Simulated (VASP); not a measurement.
# GaAs (P1) in VASP: a series of runs

The runs below take GaAs through single point, with PBE, r2SCAN.

Everything below comes from runs of VASP 6.6.1. Logs are shortened: lines on timing, memory, paths and dates and some standing lists are left out, and cuts for length are marked.

## Step 1: The cell of the first run

The typed cell holds 16 atoms: a = 6.657 Å, b = 6.657 Å, c = 6.657 Å, α = 90.00°, β = 90.00°, γ = 90.00°.

## Step 2: Single point, PBE

Input file INCAR:

```
SYSTEM = GaAs
  PREC = Accurate
  ENCUT = 520
  EDIFF = 1E-6
  ISMEAR = -1
  SIGMA = 0.02
  LREAL = Auto
  LASPH = .True.
  NELM = 100
  ALGO = Normal
  ISIF = 2
  LWAVE = .False.
  LCHARG = .False.
  GGA = PE
  NBANDS = 86
```

Input file KPOINTS:

```
regular mesh
0
Gamma
  2 2 2
  0 0 0
```

Input file POSCAR:

```
GaAs
1.0
    6.6573374308      0.0000000000      0.0000000000
    0.0000000000      6.6573374308      0.0000000000
    0.0000000000      0.0000000000      6.6573374308
Ga As
8 8
Direct
   -0.0208044134      0.0103319083      0.0142597549
   -0.0012278182      0.0025800104      0.4933032213
    0.0171155513      0.4901767462      0.0171769872
    0.0077041310      0.4626636447      0.4959823705
    0.4894081206      0.0009829756     -0.0147069307
    0.5195679258      0.0065308392      0.4872422397
    0.4881664830      0.5085588698      0.0080173193
    0.4918975542      0.5009624395      0.5064652401
    0.2698617906      0.2498512382      0.2307060467
    0.2397864036      0.2486501574      0.7545809495
    0.2520133638      0.7722579865      0.2550491120
    0.2612260559      0.7651276585      0.7586867952
    0.7408706636      0.2411438532      0.2636590106
    0.7239590978      0.2575855615      0.7867755021
    0.7396423948      0.7348715685      0.2198737882
    0.7802457144      0.7465301334      0.7234656573
```

Potentials or basis: VASP PAW PBE potentials, release 64 (Ga_d, As).

Command:

```bash
$ cat potpaw_PBE.64/Ga_d/POTCAR potpaw_PBE.64/As/POTCAR > POTCAR
$ mpirun -np 1 vasp_std > vasp.out
```

OUTCAR:

```text
SYSTEM = GaAs
   PREC = Accurate
   ENCUT = 520
   EDIFF = 1E-6
   ISMEAR = -1
   LREAL = Auto
   LASPH = .True.
   NELM = 100
   ISIF = 2
   GGA = PE

 ion  position               nearest neighbor table
   1  0.979  0.010  0.014-  13 2.76  15 2.79  14 2.81   9 2.89  11 2.89  10 2.92
   2  0.999  0.003  0.493-  16 2.71  11 2.78  13 2.79  10 2.88
   3  0.017  0.490  0.017-   9 2.72  10 2.80  15 2.81  11 2.91
   4  0.008  0.463  0.496-  10 2.72  13 2.78  16 2.86   9 2.86
   5  0.489  0.001  0.985-  12 2.65  14 2.67   9 2.75  10 2.80  11 2.84  15 2.89
   6  0.520  0.007  0.487-  13 2.61  11 2.83   9 2.88  16 2.91
   7  0.488  0.509  0.008-  15 2.66   9 2.70  14 2.72  12 2.82  11 2.87
   8  0.492  0.501  0.506-  12 2.88   9 2.89  13 2.89  10 2.89  16 2.91  14 2.91
   9  0.270  0.250  0.231-   7 2.70   3 2.72   5 2.75   4 2.86   6 2.88   8 2.89   1 2.89
  10  0.240  0.249  0.755-   4 2.72   3 2.80   5 2.80   2 2.88   8 2.89   1 2.92
  11  0.252  0.772  0.255-   2 2.78   6 2.83   5 2.84   7 2.87   1 2.89   3 2.91
  12  0.261  0.765  0.759-   5 2.65   7 2.82   8 2.88
  13  0.741  0.241  0.264-   6 2.61   1 2.76   4 2.78   2 2.79   8 2.89
  14  0.724  0.258  0.787-   5 2.67   7 2.72   1 2.81   8 2.91
  15  0.740  0.735  0.220-   7 2.66   1 2.79   3 2.81   5 2.89
  16  0.780  0.747  0.723-   2 2.71   4 2.86   8 2.91   6 2.91

  LATTYP: Found a simple cubic cell.
 ALAT       =     6.6573374308

  Lattice vectors:

 A1 = (   6.6573374308,   0.0000000000,   0.0000000000)
 A2 = (   0.0000000000,   6.6573374308,   0.0000000000)
 A3 = (   0.0000000000,   0.0000000000,   6.6573374308)

Analysis of symmetry for initial positions (statically):
=====================================================================
 Subroutine PRICEL returns:
 Original cell was already a primitive cell.

 Routine SETGRP: Setting up the symmetry group for a
 simple cubic supercell.

 Subroutine GETGRP returns: Found  1 space group operations
 (whereof  1 operations were pure point group operations)
 out of a pool of 48 trial point group operations.

The static configuration has the point symmetry C_1 .

Analysis of symmetry for dynamics (positions and initial velocities):
=====================================================================
 Subroutine PRICEL returns:
 Original cell was already a primitive cell.

 Routine SETGRP: Setting up the symmetry group for a
 simple cubic supercell.

 Subroutine GETGRP returns: Found  1 space group operations
 (whereof  1 operations were pure point group operations)
 out of a pool of 48 trial point group operations.

The dynamic configuration has the point symmetry C_1 .

 Subroutine INISYM returns: Found  1 space group operations
 (whereof  1 operations are pure point group operations),
 and found     1 'primitive' translations

----------------------------------------------------------------------------------------

                                     Primitive cell

  volume of cell :     295.0541

  direct lattice vectors                    reciprocal lattice vectors
     6.657337431  0.000000000  0.000000000     0.150210202  0.000000000  0.000000000
     0.000000000  6.657337431  0.000000000     0.000000000  0.150210202  0.000000000
     0.000000000  0.000000000  6.657337431     0.000000000  0.000000000  0.150210202

  length of vectors
     6.657337431  6.657337431  6.657337431     0.150210202  0.150210202  0.150210202

  position of ions in fractional coordinates (direct lattice)
     0.979195587  0.010331908  0.014259755
     0.998772182  0.002580010  0.493303221
     0.017115551  0.490176746  0.017176987
     0.007704131  0.462663645  0.495982371
     0.489408121  0.000982976  0.985293069
     0.519567926  0.006530839  0.487242240
[... 8 lines left out ...]
     0.739642395  0.734871568  0.219873788
     0.780245714  0.746530133  0.723465657

  ion indices of the primitive-cell ions
   primitive index   ion index
                 1           1
                 2           2
                 3           3
                 4           4
                 5           5
                 6           6
[... 8 lines left out ...]
                15          15
                16          16

----------------------------------------------------------------------------------------

 KPOINTS: regular mesh

Automatic generation of k-mesh.
 Grid dimensions read from file:
 generate k-points for:    2    2    2

 Generating k-lattice:

  Cartesian coordinates                     Fractional coordinates (reciprocal lattice)
     0.075105101  0.000000000  0.000000000     0.500000000  0.000000000  0.000000000
     0.000000000  0.075105101  0.000000000     0.000000000  0.500000000  0.000000000
     0.000000000  0.000000000  0.075105101     0.000000000  0.000000000  0.500000000

  Length of vectors
     0.075105101  0.075105101  0.075105101

  Shift w.r.t. Gamma in fractional coordinates (k-lattice)
     0.000000000  0.000000000  0.000000000

 Subroutine IBZKPT returns following result:
 ===========================================

 Found      8 irreducible k-points:

 Following reciprocal coordinates:
            Coordinates               Weight
  0.000000  0.000000  0.000000      1.000000
  0.500000  0.000000  0.000000      1.000000
  0.000000  0.500000  0.000000      1.000000
  0.000000  0.000000  0.500000      1.000000
  0.500000  0.500000  0.000000      1.000000
  0.000000  0.500000  0.500000      1.000000
  0.500000  0.000000  0.500000      1.000000
  0.500000  0.500000  0.500000      1.000000
   k-points           NKPTS =      8   k-points in BZ     NKDIM =      8   number of bands    NBANDS=     86
   number of dos      NEDOS =    301   number of ions     NIONS =     16
   total plane-waves  NPLWV = 125000
   dimension x,y,z NGX =    50 NGY =   50 NGZ =   50
   dimension x,y,z NGXF=   100 NGYF=  100 NGZF=  100
   ions per type =               8   8
   NGX,Y,Z   is equivalent  to a cutoff of  12.49, 12.49, 12.49 a.u.
   NGXF,Y,Z  is equivalent  to a cutoff of  24.97, 24.97, 24.97 a.u.
 SYSTEM =  GaAs
   PREC   = accura    normal or accurate (medium, high low for compatibility)
   ISTART =      0    job   : 0-new  1-cont  2-samecut
   ICHARG =      2    charge: 1-file 2-atom 10-const
   ISPIN  =      1    spin polarized calculation?
   LNONCOLLINEAR =      F non collinear calculations
   LSORBIT =      F    spin-orbit coupling
   LASPH  =      T    aspherical Exc in radial PAW
   ENCUT  =  520.0 eV  38.22 Ry    6.18 a.u.  12.38 12.38 12.38*2*pi/ulx,y,z
   NELM   =    100;   NELMIN=  2; NELMDL= -5     # of ELM steps
   EDIFF  = 0.1E-05   stopping-criterion for ELM
   LREAL  =      T    real-space projection
   EDIFFG = 0.1E-04   stopping-criterion for IOM
   NSW    =      0    number of steps for IOM
   IBRION =     -1    ionic relax: 0-MD 1-quasi-New 2-CG
   NFREE  =      0    steps in history (QN), initial steepest desc. (CG)
   ISIF   =      2    stress and relaxation
   ISYM   =      2    0-nonsym 1-usesym 2-fastsym
   POTIM  = 0.5000    time-step for ionic-motion
   TEBEG  =    0.0;   TEEND  =   0.0 temperature during run
   PSTRESS=    0.0 pullay stress
   NELECT =     144.0000    total number of electrons
   NUPDOWN=      -1.0000    fix difference up-down
   EMIN   =  10.00;   EMAX   =-10.00  energy-range for DOS
   EFERMI =   0.00;   METHOD = LEGACY
   ISMEAR =    -1;   SIGMA  =   0.02  broadening in eV -4-tet -1-fermi 0-gaus
   EFERMI_NEDOS =   21; number of points for ismear=-14 and -15
   IALGO  =     38    algorithm
   IMIX   =      4    mixing-type and parameters
     AMIX     =   0.40;   BMIX     =  1.00
     AMIX_MAG =   1.60;   BMIX_MAG =  1.00
  volume/ion in A,a.u.               =      18.44       124.45
  Fermi-wavevector in a.u.,A,eV,Ry     =   1.288927  2.435719 22.603816  1.661334
  Thomas-Fermi vector in A             =   2.420851
   LORBIT       =      0    0 simple, 1 ext, 2 COOP (PROOUT), +10 PAW based schemes
   GGA     = PE    functional components
   LHFCALC =     F    Hartree Fock is set to
   AEXX    =    0.0000 exact exchange contribution
   IVDW    =     0    specifies the selected vdW correction
   LEPSILON=     F    determine dielectric tensor
   LRPA    =     F    only Hartree local field effects (RPA)
 non-spin polarized calculation
  energy-cutoff  :      520.00
  volume of cell :      295.05
 maximum number of plane-waves:      8025
 NGX is ok and might be reduce to    50
   NGX = 25   NGY = 25   NGZ = 25

 number of electron     144.0000012 magnetization

 Free energy of the ion-electron system (eV)
  ---------------------------------------------------
  ext. energy  EPLUGINS =         0.00000000
  ---------------------------------------------------
  free energy    TOTEN  =       -58.40097944 eV

  energy without entropy =      -58.39509606  energy(sigma->0) =      -58.39803775

 E-fermi :   6.2968     XC(G=0): -11.0030

 val. band max:        6.2657737953   @ k =   0.5000   0.0000   0.0000
 cond. band min:       6.3398474601   @ k =   0.0000   0.0000   0.5000
 fundamental gap:      0.0740736648
 Fermi energy:         6.2968437873

 k-point     1 :       0.0000    0.0000    0.0000
  band No.  band energies     occupation
      1      -8.7649      2.00000
      2      -8.7602      2.00000
      3      -8.7547      2.00000
      4      -8.6813      2.00000
      5      -8.6782      2.00000
      6      -8.6765      2.00000
[... 76 lines left out ...]
     83       9.0440      0.00000
     84       9.4409      0.00000

 k-point     2 :       0.5000    0.0000    0.0000
  band No.  band energies     occupation
      1      -8.7339      2.00000
      2      -8.7104      2.00000
      3      -8.7085      2.00000
      4      -8.6982      2.00000
      5      -8.6936      2.00000
      6      -8.6844      2.00000
[... 511 lines left out ...]
     83       8.3990      0.00000
     84       8.5658      0.00000

 k-point     8 :       0.5000    0.5000    0.5000
  band No.  band energies     occupation
      1      -8.6888      2.00000
      2      -8.6804      2.00000
      3      -8.6697      2.00000
      4      -8.6668      2.00000
      5      -8.6638      2.00000
      6      -8.6546      2.00000
[... 76 lines left out ...]
     83      10.0358      0.00000
     84      10.0919      0.00000
 [bands above 84 left out]

------------------------ aborting loop because EDIFF is reached ----------------------------------------

  FORCE on cell =-STRESS in cart. coord.  units (eV):
  Direction    XX          YY          ZZ          XY          YZ          ZX
  --------------------------------------------------------------------------------------
  -------------------------------------------------------------------------------------
  Total        4.4540463      7.6177771      4.0903897      0.3725032     -0.7746124     -0.6224605
  in kB       24.1859752     41.3653910     22.2112784      2.0227345     -4.2062328     -3.3800307
  external PRESSURE =      29.2542149 kB  Pullay stress =       0.0000000 kB

 VOLUME and BASIS-vectors are now :
 -----------------------------------------------------------------------------
  energy-cutoff  :      520.00
  volume of cell :      295.05
      direct lattice vectors                 reciprocal lattice vectors
     6.657337431  0.000000000  0.000000000     0.150210202  0.000000000  0.000000000
     0.000000000  6.657337431  0.000000000     0.000000000  0.150210202  0.000000000
     0.000000000  0.000000000  6.657337431     0.000000000  0.000000000  0.150210202

 POSITION                                       TOTAL-FORCE (eV/Angst)
 -----------------------------------------------------------------------------------
      6.51884      0.06878      0.09493         0.138970     -0.135912     -0.143591
      6.64916      0.01718      3.28409         0.110340     -0.015880      0.084139
      0.11394      3.26327      0.11435        -0.222508      0.255412     -0.098881
      0.05129      3.08011      3.30192        -0.174116      0.237076      0.010105
      3.25816      0.00654      6.55943         0.136502     -0.133899      0.097135
      3.45894      0.04348      3.24374        -0.184907     -0.241351      0.326004
[... 8 lines left out ...]
      4.92405      4.89229      1.46377        -0.125013     -0.006422     -0.259536
      5.19436      4.96990      4.81636        -0.019954     -0.045781     -0.026538
 -----------------------------------------------------------------------------------
    total drift:                                0.015660      0.015688     -0.010970

  FREE ENERGIE OF THE ION-ELECTRON SYSTEM (eV)
  ---------------------------------------------------
  free  energy   TOTEN  =       -58.4009794434 eV

  energy  without entropy=      -58.3950960573  energy(sigma->0) =      -58.39803775
```

It took 2.4 min on 1 thread of Intel Xeon 6975P-C (Granite Rapids), shared host; peak memory 0.41 GiB.

What came out:

- Free energy: -58.4010 eV
- Pressure: 2.9 GPa
- Largest force: 0.446 eV/Å
- Band gap on the k mesh: zero (band 72 reaches 7.43 eV, above the bottom of band 73 at 6.27 eV)

Forces in eV/Å, atoms in the order of the input:
```
Ga   0.139 -0.136 -0.144
Ga   0.110 -0.016  0.084
Ga  -0.223  0.255 -0.099
Ga  -0.174  0.237  0.010
Ga   0.137 -0.134  0.097
Ga  -0.185 -0.241  0.326
Ga   0.178  0.009 -0.164
Ga   0.022  0.089  0.064
As  -0.013  0.058  0.004
As  -0.122 -0.176 -0.266
As  -0.239 -0.001  0.221
As   0.122 -0.091  0.090
As   0.390  0.132  0.091
As   0.003  0.066 -0.028
As  -0.125 -0.006 -0.260
As  -0.020 -0.046 -0.027
```

Stress tensor (GPa, compression positive):
```
 2.42  0.20 -0.34
 0.20  4.14 -0.42
-0.34 -0.42  2.22
```

Levels at points of the mesh, in eV from the Fermi level:
```csv
k point,band 70,band 71,band 72,band 73,band 74,band 75
"(0.00, 0.00, 0.00)",-0.75,-0.68,1.13,1.16,1.19,1.23
"(0.50, 0.00, 0.00)",-0.36,-0.22,-0.14,-0.03,0.09,0.47
"(0.00, 0.50, 0.00)",-0.47,-0.18,-0.11,0.06,0.12,0.38
"(0.00, 0.00, 0.50)",-0.44,-0.25,-0.23,0.04,0.10,0.42
"(0.50, 0.50, 0.00)",-0.99,-0.94,-0.87,0.31,0.47,0.52
"(0.00, 0.50, 0.50)",-1.03,-0.99,-0.93,0.21,0.36,0.52
"(0.50, 0.00, 0.50)",-0.97,-0.94,-0.86,0.12,0.25,0.43
"(0.50, 0.50, 0.50)",-2.70,-2.53,-2.52,1.35,1.38,1.41
```

Caveat: the k points lie up to 0.47 Å⁻¹ apart.

(Part 1 of 3 ends here.)
